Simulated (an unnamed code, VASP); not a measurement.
Lu: VASP beside the unnamed code

```xyz
1
Lattice="3.1303 0.0000 0.0000 0.0000 3.1303 0.0000 0.0000 0.0000 3.1303" Properties=species:S:1:pos:R:3 pbc="T T T"
Lu    0.0000    0.0000    0.0000
```

Alike in both runs: task single point; functional LDA; k mesh 12 × 12 × 12; occupations fermi-dirac, width 0.1 eV; no spin polarisation.

```csv
,VASP,unnamed code
version,VASP 6.6.1,unnamed code
potentials or method,"VASP PAW PBE potentials, release 64 (Lu)","plane waves (420 eV) with PAW, scalar-relativistic"
plane-wave cutoff (eV),520,420
valence electrons in the cell,25,25
```

The unnamed code gave:

* pressure (GPa): -2.3

What did VASP give for the same quantities?

Pressure (GPa): -2.2.

VASP's potentials were made for PBE, not for LDA, and the unnamed code warns of the same on its side. LDA's correlation is that of Perdew and Zunger in VASP and of Perdew and Wang (1992) in the unnamed code.

Spin-orbit coupling is off throughout.
